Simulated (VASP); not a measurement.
# Pb in VASP: single point with PBE

Aim: the single point of Pb with PBE.

All numbers are computed with VASP 6.6.1; they aren't measurements. Logs are shortened: lines on timing, memory, paths and dates and some standing lists are left out, and cuts for length are marked.

## Step 1: The cell of the first run

The cell holds a slab with vacuum, 5 atoms: a = 3.565 Å, b = 3.565 Å, c = 25.084 Å, α = 90.00°, β = 90.00°, γ = 90.00°.

## Step 2: Single point, PBE

INCAR reads:

```
SYSTEM = Pb
PREC     = Accurate       ! precision mode
ENCUT    = 400            ! plane-wave cutoff, eV
EDIFF    = 1E-6           ! SCF threshold, eV
ISMEAR   = -5             ! smearing method
SIGMA    = 0.1            ! smearing width, eV
LREAL    = .FALSE.        ! projectors in reciprocal space
LASPH    = .TRUE.         ! aspherical terms in the spheres
NELM     = 120            ! most SCF steps
ALGO     = Normal         ! electronic algorithm
ISIF     = 2              ! what is computed and relaxed
LWAVE    = .FALSE.        ! write WAVECAR
LCHARG   = .TRUE.         ! write CHGCAR
LDIPOL   = .TRUE.       
IDIPOL   = 3            
DIPOL    = 0.5 0.5 0.500
GGA      = PE             ! functional
LELF     = .TRUE.         ! ELF
LVHAR    = .TRUE.       
LVACPOTAV= .TRUE.       
NBANDS   = 43             ! bands
GGA_COMPAT= .FALSE.      
NELMDL   = -8
```

KPOINTS reads:

```
Automatic mesh
0
G
  10 10 1
  0 0 0
```

POSCAR reads:

```
Pb
1.0
    3.5652332684      0.0000000000      0.0000000000
    0.0000000000      3.5652332684      0.0000000000
    0.0000000000      0.0000000000     25.0840024825
Pb
5
Direct
    0.5000000000      0.5000000000      0.3052211385
    0.0000000000      0.0000000000      0.3976644241
    0.5000000000      0.5000000000      0.5000000123
    0.0000000000      0.0000000000      0.6023355701
    0.5000000000      0.5000000000      0.6947788551
```

Potentials or basis: VASP PAW PBE potentials, release 64 (Pb_d).

On the command line:

```bash
> cat potpaw_PBE.64/Pb_d/POTCAR > POTCAR
> mpirun -np 1 vasp_std > vasp.out
```

OUTCAR:

```text
SYSTEM = Pb
   PREC = Accurate
   ENCUT = 400
   EDIFF = 1E-6
   ISMEAR = -5
   LREAL = .FALSE.
   LASPH = .TRUE.
   NELM = 120
   ISIF = 2
   GGA = PE
   NELMDL = -8

 ion  position               nearest neighbor table
   1  0.500  0.500  0.305-   2 3.43   2 3.43   2 3.43   2 3.43
   2  0.000  0.000  0.398-   1 3.43   1 3.43   1 3.43   1 3.43   3 3.60   3 3.60   3 3.60   3 3.60

   3  0.500  0.500  0.500-   4 3.60   4 3.60   4 3.60   4 3.60   2 3.60   2 3.60   2 3.60   2 3.60

   4  0.000  0.000  0.602-   5 3.43   5 3.43   5 3.43   5 3.43   3 3.60   3 3.60   3 3.60   3 3.60

   5  0.500  0.500  0.695-   4 3.43   4 3.43   4 3.43   4 3.43

  LATTYP: Found a simple tetragonal cell.
 ALAT       =     3.5652332684
 C/A-ratio  =     7.0357254615

  Lattice vectors:

 A1 = (   3.5652332684,   0.0000000000,   0.0000000000)
 A2 = (   0.0000000000,   3.5652332684,   0.0000000000)
 A3 = (   0.0000000000,   0.0000000000,  25.0840024825)

Analysis of symmetry for initial positions (statically):
=====================================================================
 Subroutine PRICEL returns:
 Original cell was already a primitive cell.

 Routine SETGRP: Setting up the symmetry group for a
 simple tetragonal supercell.

 Subroutine GETGRP returns: Found 16 space group operations
 (whereof 16 operations were pure point group operations)
 out of a pool of 16 trial point group operations.

The static configuration has the point symmetry D_4h.

Analysis of symmetry for dynamics (positions and initial velocities):
=====================================================================
 Subroutine PRICEL returns:
 Original cell was already a primitive cell.

 Routine SETGRP: Setting up the symmetry group for a
 simple tetragonal supercell.

 Subroutine GETGRP returns: Found 16 space group operations
 (whereof 16 operations were pure point group operations)
 out of a pool of 16 trial point group operations.

The dynamic configuration has the point symmetry D_4h.

 Subroutine INISYM returns: Found 16 space group operations
 (whereof 16 operations are pure point group operations),
 and found     1 'primitive' translations

----------------------------------------------------------------------------------------

                                     Primitive cell
[... 98 lines left out ...]
   NSW    =      0    number of steps for IOM
   IBRION =     -1    ionic relax: 0-MD 1-quasi-New 2-CG
   NFREE  =      0    steps in history (QN), initial steepest desc. (CG)
   ISIF   =      2    stress and relaxation
   ISYM   =      2    0-nonsym 1-usesym 2-fastsym
   POTIM  = 0.5000    time-step for ionic-motion
   TEBEG  =    0.0;   TEEND  =   0.0 temperature during run
   PSTRESS=    0.0 pullay stress
   NELECT =      70.0000    total number of electrons
   NUPDOWN=      -1.0000    fix difference up-down
   EMIN   =  10.00;   EMAX   =-10.00  energy-range for DOS
   EFERMI =   0.00;   METHOD = LEGACY
   ISMEAR =    -5;   SIGMA  =   0.10  broadening in eV -4-tet -1-fermi 0-gaus
   EFERMI_NEDOS =   21; number of points for ismear=-14 and -15
   IALGO  =     38    algorithm
   IMIX   =      4    mixing-type and parameters
     AMIX     =   0.40;   BMIX     =  1.00
     AMIX_MAG =   1.60;   BMIX_MAG =  1.00
  volume/ion in A,a.u.               =      63.77       430.33
  Fermi-wavevector in a.u.,A,eV,Ry     =   0.987605  1.866303 13.270627  0.975364
  Thomas-Fermi vector in A             =   2.119071
   LORBIT       =      0    0 simple, 1 ext, 2 COOP (PROOUT), +10 PAW based schemes
   GGA     = PE    functional components
   LHFCALC =     F    Hartree Fock is set to
   AEXX    =    0.0000 exact exchange contribution
   IVDW    =     0    specifies the selected vdW correction
   LEPSILON=     F    determine dielectric tensor
   LRPA    =     F    only Hartree local field effects (RPA)
 non-spin polarized calculation
 Fermi weights with tetrahedron method with Bloechl corrections
  energy-cutoff  :      400.00
  volume of cell :      318.84
 maximum number of plane-waves:      5864
 NGX is ok and might be reduce to    24

 dipolmoment           0.000000      0.000000      0.000000 electrons x Angstroem

 number of electron      69.9999990 magnetization

 dipolmoment           0.000000      0.000000     -0.000000 electrons x Angstroem

 Free energy of the ion-electron system (eV)
  ---------------------------------------------------
  ext. energy  EPLUGINS =         0.00000000
  ---------------------------------------------------
  free energy    TOTEN  =       -17.28502144 eV

  energy without entropy =      -17.28502144  energy(sigma->0) =      -17.28502144

 E-fermi :   1.5943     XC(G=0):  -5.5547

 val. band max:        1.7118667493   @ k =   0.1000   0.1000   0.0000
 cond. band min:       1.4798551901   @ k =   0.3000   0.3000   0.0000
 fundamental gap:     -0.2320115592
 Fermi energy:         1.5942830049

 k-point     1 :       0.0000    0.0000    0.0000
  band No.  band energies     occupation
      1     -15.7022      2.00000
      2     -15.6371      2.00000
      3     -15.6324      2.00000
      4     -15.6227      2.00000
      5     -15.5684      2.00000
      6     -15.5574      2.00000
[... 955 lines left out ...]
     42       2.9776      0.00000
     43       3.0696      0.00000

------------------------ aborting loop because EDIFF is reached ----------------------------------------

  FORCE on cell =-STRESS in cart. coord.  units (eV):
  Direction    XX          YY          ZZ          XY          YZ          ZX
  --------------------------------------------------------------------------------------
  -------------------------------------------------------------------------------------
  Total       -0.4196175     -0.4196175     -0.0338410      0.0000000      0.0000000     -0.0000000
  in kB       -2.1085866     -2.1085866     -0.1700515      0.0000000      0.0000000     -0.0000000
  external PRESSURE =      -1.4624082 kB  Pullay stress =       0.0000000 kB

 VOLUME and BASIS-vectors are now :
 -----------------------------------------------------------------------------
  energy-cutoff  :      400.00
  volume of cell :      318.84
      direct lattice vectors                 reciprocal lattice vectors
     3.565233268  0.000000000  0.000000000     0.280486556  0.000000000  0.000000000
     0.000000000  3.565233268  0.000000000     0.000000000  0.280486556  0.000000000
     0.000000000  0.000000000 25.084002483     0.000000000  0.000000000  0.039866046

 POSITION                                       TOTAL-FORCE (eV/Angst)
 -----------------------------------------------------------------------------------
      1.78262      1.78262      7.65617        -0.000000      0.000000     -0.017833
      0.00000      0.00000      9.97502        -0.000000     -0.000000      0.023168
      1.78262      1.78262     12.54200        -0.000000     -0.000000      0.000000
      0.00000      0.00000     15.10899        -0.000000     -0.000000     -0.023168
      1.78262      1.78262     17.42783         0.000000      0.000000      0.017833
 -----------------------------------------------------------------------------------
    total drift:                                0.000000     -0.000000     -0.000006

  FREE ENERGIE OF THE ION-ELECTRON SYSTEM (eV)
  ---------------------------------------------------
  free  energy   TOTEN  =       -17.2850214363 eV

  energy  without entropy=      -17.2850214363  energy(sigma->0) =      -17.28502144

 vacuum level on the upper side and lower side of the slab         5.246         5.246
```

stdout:

```text
POSCAR found type information on POSCAR Pb
 POSCAR found :  1 types and       5 ions
 scaLAPACK will be used
 LDA part: xc-table for (Slater+PW92), standard interpolation
 POSCAR, INCAR and KPOINTS ok, starting setup
 FFT: planning ... GRIDC
[... 27 lines left out ...]
|           W    W  A    A  R    R  N    N  II  N    N   GGGG   !!!           |
|                                                                             |
|     Tetrahedron method does not include variations of the Fermi             |
|     occupations, so forces and stress will be inaccurate. We suggest        |
|     using a different smearing scheme ISMEAR = 1 or 2 for metals in         |
|     relaxations.                                                            |
|                                                                             |
 -----------------------------------------------------------------------------
```

Wall time 4.5 min (1 thread of Intel Xeon 8481C, shared host); peak memory 0.37 GiB.

Results:

```yaml
Free_energy: -17.2850 eV
Largest_force: 0.023 eV/Å
Band_gap_on_the_k_mesh: zero (bands 35 and 36 overlap by 3.28 eV)
```

Forces on the atoms (eV/Å):
```
Pb   0.000  0.000 -0.018
Pb   0.000  0.000  0.023
Pb   0.000  0.000  0.000
Pb   0.000  0.000 -0.023
Pb   0.000  0.000  0.018
```

Caveat: spin-orbit coupling is left out, which moves the levels of the heavy elements; tetrahedron occupations give inexact forces and stress in metals.
